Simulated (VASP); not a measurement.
# BN (an interface model) in VASP: notebook

The runs below take BN (an interface model) through single point, with PBE.

Everything below comes from runs of VASP 6.6.1. Logs are shortened: lines on timing, memory, paths and dates and some standing lists are left out, and cuts for length are marked.

## (1) The cell of the first run

The cell holds layers of an interface, 12 atoms: a = 2.563 Å, b = 2.563 Å, c = 12.554 Å, α = 90.00°, β = 90.00°, γ = 120.00°.

## (2) Single point, PBE

Input file INCAR:

```
PREC = Accurate
ENCUT = 520
EDIFF = 1E-6
ISMEAR = 0
SIGMA = 0.03
LREAL = False
LASPH = True
NELM = 120
ALGO = Normal
ISIF = 2
LWAVE = False
LCHARG = False
GGA = PE
NBANDS = 36
GGA_COMPAT = False
```

Input file KPOINTS:

```
regular mesh
0
Gamma
  12 12 4
```

Input file POSCAR:

```
BN
1.0
    2.5626608687      0.0000000000      0.0000000000
   -1.2813303841      2.2193294034      0.0000000000
    0.0000000000      0.0000000000     12.5544241000
B N
6 6
Direct
    0.0000000000      0.0000000000      0.0000000000
    0.3333330000      0.6666670000      0.1666666134
    0.6666670000      0.3333330000      0.3333333067
    0.0000000000      0.0000000000      0.4999999200
    0.6666670000      0.3333330000      0.6666666134
    0.3333330000      0.6666670000      0.8333332267
    0.0000000000      0.0000000000      0.1250000000
    0.3333330000      0.6666670000      0.2916666134
    0.6666670000      0.3333330000      0.4583333067
    0.0000000000      0.0000000000      0.6249999200
    0.6666670000      0.3333330000      0.7916666134
    0.3333330000      0.6666670000      0.9583332267
```

Potentials or basis: VASP PAW PBE potentials, release 64 (B, N).

Command:

```sh
$ cat potpaw_PBE.64/B/POTCAR potpaw_PBE.64/N/POTCAR > POTCAR
$ mpirun -np 1 vasp_std > vasp.out
```

OUTCAR:

```text
PREC = Accurate
   ENCUT = 520
   EDIFF = 1E-6
   ISMEAR = 0
   LREAL = False
   LASPH = True
   NELM = 120
   ISIF = 2
   GGA = PE

 ion  position               nearest neighbor table
   1  0.000  0.000  0.000-  12 1.57   7 1.57  12 1.57  12 1.57
   2  0.333  0.667  0.167-   7 1.57   8 1.57   7 1.57   7 1.57
   3  0.667  0.333  0.333-   8 1.57   8 1.57   9 1.57   8 1.57
   4  0.000  0.000  0.500-   9 1.57  10 1.57   9 1.57   9 1.57
   5  0.667  0.333  0.667-  10 1.57  11 1.57  10 1.57  10 1.57
   6  0.333  0.667  0.833-  11 1.57  11 1.57  12 1.57  11 1.57
   7  0.000  0.000  0.125-   2 1.57   1 1.57   2 1.57   2 1.57
   8  0.333  0.667  0.292-   3 1.57   3 1.57   2 1.57   3 1.57
   9  0.667  0.333  0.458-   4 1.57   3 1.57   4 1.57   4 1.57
  10  0.000  0.000  0.625-   5 1.57   4 1.57   5 1.57   5 1.57
  11  0.667  0.333  0.792-   6 1.57   6 1.57   5 1.57   6 1.57
  12  0.333  0.667  0.958-   1 1.57   6 1.57   1 1.57   1 1.57

  LATTYP: Found a hexagonal cell.
 ALAT       =     2.5626608687
 C/A-ratio  =     4.8989799054

  Lattice vectors:

 A1 = (   2.5626608687,   0.0000000000,   0.0000000000)
 A2 = (  -1.2813303841,   2.2193294034,   0.0000000000)
 A3 = (   0.0000000000,   0.0000000000,  12.5544241000)

Analysis of symmetry for initial positions (statically):
=====================================================================
 Subroutine PRICEL returns:
 Original cell was already a primitive cell.

 Routine SETGRP: Setting up the symmetry group for a
 hexagonal supercell.

 Subroutine GETGRP returns: Found 12 space group operations
 (whereof  6 operations were pure point group operations)
 out of a pool of 24 trial point group operations.

The static configuration has the point symmetry C_3v.
 The point group associated with its full space group is C_6v.

Analysis of symmetry for dynamics (positions and initial velocities):
=====================================================================
 Subroutine PRICEL returns:
 Original cell was already a primitive cell.

 Routine SETGRP: Setting up the symmetry group for a
 hexagonal supercell.

 Subroutine GETGRP returns: Found 12 space group operations
 (whereof  6 operations were pure point group operations)
 out of a pool of 24 trial point group operations.

The dynamic configuration has the point symmetry C_3v.
 The point group associated with its full space group is C_6v.

 Subroutine INISYM returns: Found 12 space group operations
 (whereof  6 operations are pure point group operations),
 and found     1 'primitive' translations

----------------------------------------------------------------------------------------

                                     Primitive cell

  volume of cell :      71.4019

  direct lattice vectors                    reciprocal lattice vectors
     2.562660869  0.000000000  0.000000000     0.390219405  0.225293271  0.000000000
    -1.281330384  2.219329403  0.000000000     0.000000000  0.450586559  0.000000000
     0.000000000  0.000000000 12.554424100     0.000000000  0.000000000  0.079653196

  length of vectors
     2.562660869  2.562660835 12.554424100     0.450586553  0.450586559  0.079653196

  position of ions in fractional coordinates (direct lattice)
     0.000000000  0.000000000  0.000000000
     0.333333000  0.666667000  0.166666613
     0.666667000  0.333333000  0.333333307
     0.000000000  0.000000000  0.499999920
     0.666667000  0.333333000  0.666666613
     0.333333000  0.666667000  0.833333227
     0.000000000  0.000000000  0.125000000
     0.333333000  0.666667000  0.291666613
     0.666667000  0.333333000  0.458333307
     0.000000000  0.000000000  0.624999920
     0.666667000  0.333333000  0.791666613
     0.333333000  0.666667000  0.958333227

  ion indices of the primitive-cell ions
   primitive index   ion index
                 1           1
                 2           2
                 3           3
                 4           4
                 5           5
                 6           6
                 7           7
                 8           8
                 9           9
                10          10
                11          11
                12          12

----------------------------------------------------------------------------------------

 KPOINTS: regular mesh

Automatic generation of k-mesh.
 Grid dimensions read from file:
 generate k-points for:   12   12    4

 Generating k-lattice:

  Cartesian coordinates                     Fractional coordinates (reciprocal lattice)
     0.032518284  0.018774439  0.000000000     0.083333333  0.000000000  0.000000000
     0.000000000  0.037548880  0.000000000     0.000000000  0.083333333  0.000000000
     0.000000000  0.000000000  0.019913299     0.000000000  0.000000000  0.250000000

  Length of vectors
     0.037548879  0.037548880  0.019913299

  Shift w.r.t. Gamma in fractional coordinates (k-lattice)
     0.000000000  0.000000000  0.000000000

 Subroutine IBZKPT returns following result:
 ===========================================

 Found     57 irreducible k-points:

 Following reciprocal coordinates:
            Coordinates               Weight
  0.000000  0.000000  0.000000      1.000000
  0.083333  0.000000  0.000000      6.000000
  0.166667  0.000000  0.000000      6.000000
  0.250000  0.000000  0.000000      6.000000
  0.333333 -0.000000  0.000000      6.000000
  0.416667 -0.000000  0.000000      6.000000
[... 16 lines left out ...]
  0.250000  0.000000  0.250000     12.000000
  0.333333 -0.000000  0.250000     12.000000
 [... further k-points ...]
   k-points           NKPTS =     57   k-points in BZ     NKDIM =     57   number of bands    NBANDS=     36
   number of dos      NEDOS =    301   number of ions     NIONS =     12
   total plane-waves  NPLWV =  38400
   dimension x,y,z NGX =    20 NGY =   20 NGZ =   96
   dimension x,y,z NGXF=    40 NGYF=   40 NGZF=  192
   ions per type =               6   6
   NGX,Y,Z   is equivalent  to a cutoff of  12.97, 12.97, 12.71 a.u.
   NGXF,Y,Z  is equivalent  to a cutoff of  25.95, 25.95, 25.42 a.u.
 SYSTEM =  unknown system
   PREC   = accura    normal or accurate (medium, high low for compatibility)
   ISTART =      0    job   : 0-new  1-cont  2-samecut
   ICHARG =      2    charge: 1-file 2-atom 10-const
   ISPIN  =      1    spin polarized calculation?
   LNONCOLLINEAR =      F non collinear calculations
   LSORBIT =      F    spin-orbit coupling
   LASPH  =      T    aspherical Exc in radial PAW
   ENCUT  =  520.0 eV  38.22 Ry    6.18 a.u.   4.76  4.76 23.34*2*pi/ulx,y,z
   NELM   =    120;   NELMIN=  2; NELMDL= -5     # of ELM steps
   EDIFF  = 0.1E-05   stopping-criterion for ELM
   LREAL  =      F    real-space projection
   EDIFFG = 0.1E-04   stopping-criterion for IOM
   NSW    =      0    number of steps for IOM
   IBRION =     -1    ionic relax: 0-MD 1-quasi-New 2-CG
   NFREE  =      0    steps in history (QN), initial steepest desc. (CG)
   ISIF   =      2    stress and relaxation
   ISYM   =      2    0-nonsym 1-usesym 2-fastsym
   POTIM  = 0.5000    time-step for ionic-motion
   TEBEG  =    0.0;   TEEND  =   0.0 temperature during run
   PSTRESS=    0.0 pullay stress
   NELECT =      48.0000    total number of electrons
   NUPDOWN=      -1.0000    fix difference up-down
   EMIN   =  10.00;   EMAX   =-10.00  energy-range for DOS
   EFERMI =   0.00;   METHOD = LEGACY
   ISMEAR =     0;   SIGMA  =   0.03  broadening in eV -4-tet -1-fermi 0-gaus
   EFERMI_NEDOS =   21; number of points for ismear=-14 and -15
   IALGO  =     38    algorithm
   IMIX   =      4    mixing-type and parameters
     AMIX     =   0.40;   BMIX     =  1.00
     AMIX_MAG =   1.60;   BMIX_MAG =  1.00
  volume/ion in A,a.u.               =       5.95        40.15
  Fermi-wavevector in a.u.,A,eV,Ry     =   1.434120  2.710093 27.983086  2.056699
  Thomas-Fermi vector in A             =   2.553563
   LORBIT       =      0    0 simple, 1 ext, 2 COOP (PROOUT), +10 PAW based schemes
   GGA     = PE    functional components
   LHFCALC =     F    Hartree Fock is set to
   AEXX    =    0.0000 exact exchange contribution
   IVDW    =     0    specifies the selected vdW correction
   LEPSILON=     F    determine dielectric tensor
   LRPA    =     F    only Hartree local field effects (RPA)
 non-spin polarized calculation
 Gauss-broadening in eV      SIGMA  =   0.03
  energy-cutoff  :      520.00
  volume of cell :       71.40
 maximum number of plane-waves:      1938
 NGX is ok and might be reduce to    20
   NGX =  9   NGY =  9   NGZ = 47

 number of electron      47.9999993 magnetization

 Free energy of the ion-electron system (eV)
  ---------------------------------------------------
  ext. energy  EPLUGINS =         0.00000000
  ---------------------------------------------------
  free energy    TOTEN  =      -104.64382547 eV

  energy without entropy =     -104.64382547  energy(sigma->0) =     -104.64382547

 E-fermi :   7.5645     XC(G=0): -12.7821

 val. band max:        7.3552250679   @ k =   0.0000   0.0000   0.0000
 cond. band min:      12.5518132624   @ k =   0.5000   0.0000   0.0000
 fundamental gap:      5.1965881945
 Fermi energy:         7.5644946724

 k-point     1 :       0.0000    0.0000    0.0000
  band No.  band energies     occupation
      1     -12.8428      2.00000
      2     -12.1921      2.00000
      3     -12.1598      2.00000
      4     -10.3300      2.00000
      5     -10.3122      2.00000
      6      -8.6442      2.00000
[... 28 lines left out ...]
     35      17.1529      0.00000
     36      17.2174      0.00000
[... 866 lines left out ...]
      6      -7.4081      2.00000
[... 28 lines left out ...]
     35      18.8237      0.00000
     36      19.0053      0.00000

 [... further k-points ...]

------------------------ aborting loop because EDIFF is reached ----------------------------------------

  FORCE on cell =-STRESS in cart. coord.  units (eV):
  Direction    XX          YY          ZZ          XY          YZ          ZX
  --------------------------------------------------------------------------------------
  -------------------------------------------------------------------------------------
  Total       -0.2738432     -0.2738432      1.4777879     -0.0000000      0.0000000      0.0000000
  in kB       -6.1447297     -6.1447296     33.1598821     -0.0000001      0.0000000      0.0000000
  external PRESSURE =       6.9568076 kB  Pullay stress =       0.0000000 kB

 VOLUME and BASIS-vectors are now :
 -----------------------------------------------------------------------------
  energy-cutoff  :      520.00
  volume of cell :       71.40
      direct lattice vectors                 reciprocal lattice vectors
     2.562660869  0.000000000  0.000000000     0.390219405  0.225293271  0.000000000
    -1.281330384  2.219329403  0.000000000     0.000000000  0.450586559  0.000000000
     0.000000000  0.000000000 12.554424100     0.000000000  0.000000000  0.079653196

 POSITION                                       TOTAL-FORCE (eV/Angst)
 -----------------------------------------------------------------------------------
      0.00000      0.00000      0.00000        -0.000000     -0.000000     -0.108437
     -0.00000      1.47955      2.09240        -0.000000     -0.000000      0.134004
      1.28133      0.73978      4.18481        -0.000000      0.000000     -0.013397
      0.00000      0.00000      6.27721        -0.000000     -0.000000     -0.108437
      1.28133      0.73978      8.36962        -0.000000     -0.000000      0.134004
     -0.00000      1.47955     10.46202         0.000000     -0.000000     -0.013397
      0.00000      0.00000      1.56930         0.000000     -0.000000      0.175325
     -0.00000      1.47955      3.66171        -0.000000     -0.000000     -0.004860
      1.28133      0.73978      5.75411        -0.000000      0.000000     -0.182635
      0.00000      0.00000      7.84651        -0.000000      0.000000      0.175325
      1.28133      0.73978      9.93892         0.000000      0.000000     -0.004860
     -0.00000      1.47955     12.03132         0.000000     -0.000000     -0.182635
 -----------------------------------------------------------------------------------
    total drift:                                0.000000      0.000000     -0.000015

  FREE ENERGIE OF THE ION-ELECTRON SYSTEM (eV)
  ---------------------------------------------------
  free  energy   TOTEN  =      -104.6438254725 eV

  energy  without entropy=     -104.6438254725  energy(sigma->0) =     -104.64382547
```

It took 2.6 min on 1 thread of Intel Xeon (Emerald Rapids), shared host; peak memory 0.24 GiB.

What came out:

```yaml
Free_energy: -104.6438 eV
Pressure: 0.7 GPa
Largest_force: 0.183 eV/Å
Band_gap_on_the_k_mesh: 5.20 eV (least direct gap 7.16 eV)
```

Forces in eV/Å, atoms in the order of the input:
```
B    0.000  0.000 -0.108
B    0.000  0.000  0.134
B    0.000  0.000 -0.013
B    0.000  0.000 -0.108
B    0.000  0.000  0.134
B    0.000  0.000 -0.013
N    0.000  0.000  0.175
N    0.000  0.000 -0.005
N    0.000  0.000 -0.183
N    0.000  0.000  0.175
N    0.000  0.000 -0.005
N    0.000  0.000 -0.183
```

## (3) Single point, PBE

This run uses another cell than the first one, of 5.97 Å³/atom.

Input file INCAR:

```
SYSTEM = BN
  PREC = Accurate
  ENCUT = 520
  EDIFF = 1E-6
  ISMEAR = 0
  SIGMA = 0.03
  LREAL = .FALSE.
  LASPH = .TRUE.
  NELM = 120
  ALGO = Normal
  ISIF = 2
  LWAVE = .FALSE.
  LCHARG = .FALSE.
  GGA = PE
  NBANDS = 36
  GGA_COMPAT = .FALSE.
```

Input file KPOINTS:

```
Automatic mesh
0
G
  12 12 4
  0 0 0
```

Input file POSCAR:

```
BN
1.0
    2.5626608628     -0.0000000290      0.0000000000
   -1.2813304063      2.2193294230      0.0000000000
    0.0000000000      0.0000000000     12.5907077943
B N
6 6
Direct
    0.0000000000      0.0000000000     -0.0002849577
    0.3333333333      0.6666666667      0.1670968962
    0.6666666667      0.3333333333      0.3332158344
    0.0000000000      0.0000000000      0.4997150423
    0.6666666667      0.3333333333      0.6670968962
    0.3333333333      0.6666666667      0.8332158344
    0.0000000000      0.0000000000      0.1253852997
    0.3333333333      0.6666666667      0.2917095936
    0.6666666667      0.3333333333      0.4578770140
    0.0000000000      0.0000000000      0.6253852997
    0.6666666667      0.3333333333      0.7917095936
    0.3333333333      0.6666666667      0.9578770140
```

Potentials or basis: VASP PAW PBE potentials, release 64 (B, N).

Command:

```sh
$ cat potpaw_PBE.64/B/POTCAR potpaw_PBE.64/N/POTCAR > POTCAR
$ mpirun -np 1 vasp_std > vasp.out
```

OUTCAR:

```text
SYSTEM = BN
   PREC = Accurate
   ENCUT = 520
   EDIFF = 1E-6
   ISMEAR = 0
   LREAL = .FALSE.
   LASPH = .TRUE.
   NELM = 120
   ISIF = 2
   GGA = PE

 ion  position               nearest neighbor table
   1  0.000  0.000  1.000-  12 1.57  12 1.57  12 1.57   7 1.58
   2  0.333  0.667  0.167-   8 1.57   7 1.57   7 1.57   7 1.57
   3  0.667  0.333  0.333-   8 1.57   8 1.57   8 1.57   9 1.57
   4  0.000  0.000  0.500-   9 1.57   9 1.57   9 1.57  10 1.58
   5  0.667  0.333  0.667-  11 1.57  10 1.57  10 1.57  10 1.57
   6  0.333  0.667  0.833-  11 1.57  11 1.57  11 1.57  12 1.57
   7  0.000  0.000  0.125-   2 1.57   2 1.57   2 1.57   1 1.58
   8  0.333  0.667  0.292-   2 1.57   3 1.57   3 1.57   3 1.57
   9  0.667  0.333  0.458-   3 1.57   4 1.57   4 1.57   4 1.57
  10  0.000  0.000  0.625-   5 1.57   5 1.57   5 1.57   4 1.58
  11  0.667  0.333  0.792-   5 1.57   6 1.57   6 1.57   6 1.57
  12  0.333  0.667  0.958-   6 1.57   1 1.57   1 1.57   1 1.57

  LATTYP: Found a hexagonal cell.
 ALAT       =     2.5626608628
 C/A-ratio  =     4.9131385183

  Lattice vectors:
[... 216 lines left out ...]
      6      -8.6854      2.00000
[... 925 lines left out ...]
     35      18.7841      0.00000
     36      18.9327      0.00000

 [... further k-points ...]

------------------------ aborting loop because EDIFF is reached ----------------------------------------

  FORCE on cell =-STRESS in cart. coord.  units (eV):
  Direction    XX          YY          ZZ          XY          YZ          ZX
  --------------------------------------------------------------------------------------
  -------------------------------------------------------------------------------------
  Total       -0.3593532     -0.3593532      0.1732774      0.0000000      0.0000000      0.0000000
  in kB       -8.0402400     -8.0402400      3.8769431      0.0000000      0.0000000      0.0000000
  external PRESSURE =      -4.0678456 kB  Pullay stress =       0.0000000 kB

 VOLUME and BASIS-vectors are now :
 -----------------------------------------------------------------------------
  energy-cutoff  :      520.00
  volume of cell :       71.61
      direct lattice vectors                 reciprocal lattice vectors
     2.562660863 -0.000000029  0.000000000     0.390219409  0.225293275  0.000000000
    -1.281330406  2.219329423  0.000000000     0.000000005  0.450586558  0.000000000
     0.000000000  0.000000000 12.590707794     0.000000000  0.000000000  0.079423652

 POSITION                                       TOTAL-FORCE (eV/Angst)
 -----------------------------------------------------------------------------------
      0.00000      0.00000     12.58712        -0.000000     -0.000000      0.002911
      0.00000      1.47955      2.10387        -0.000000      0.000000      0.000574
      1.28133      0.73978      4.19542        -0.000000      0.000000      0.000369
      0.00000      0.00000      6.29177         0.000000      0.000000      0.002911
      1.28133      0.73978      8.39922        -0.000000      0.000000      0.000574
      0.00000      1.47955     10.49078         0.000000      0.000000      0.000369
      0.00000      0.00000      1.57869        -0.000000      0.000000     -0.002300
      0.00000      1.47955      3.67283         0.000000     -0.000000     -0.000124
      1.28133      0.73978      5.76500        -0.000000      0.000000     -0.001430
      0.00000      0.00000      7.87404         0.000000      0.000000     -0.002300
      1.28133      0.73978      9.96818        -0.000000      0.000000     -0.000124
      0.00000      1.47955     12.06035         0.000000      0.000000     -0.001430
 -----------------------------------------------------------------------------------
    total drift:                               -0.000000     -0.000000      0.000070

  FREE ENERGIE OF THE ION-ELECTRON SYSTEM (eV)
  ---------------------------------------------------
  free  energy   TOTEN  =      -104.6495326621 eV

  energy  without entropy=     -104.6495326621  energy(sigma->0) =     -104.64953266
```

It took 2 min on 1 thread of Intel Xeon (Emerald Rapids), shared host; peak memory 0.24 GiB.

Results:

* Free energy: -104.6495 eV
* Pressure: -0.4 GPa
* Band gap on the k mesh: 5.18 eV (least direct gap 7.15 eV)

Forces on the atoms (eV/Å):
```
B    0.000  0.000  0.003
B    0.000  0.000  0.001
B    0.000  0.000  0.000
B    0.000  0.000  0.003
B    0.000  0.000  0.001
B    0.000  0.000  0.000
N    0.000  0.000 -0.002
N    0.000  0.000  0.000
N    0.000  0.000 -0.001
N    0.000  0.000 -0.002
N    0.000  0.000  0.000
N    0.000  0.000 -0.001
```
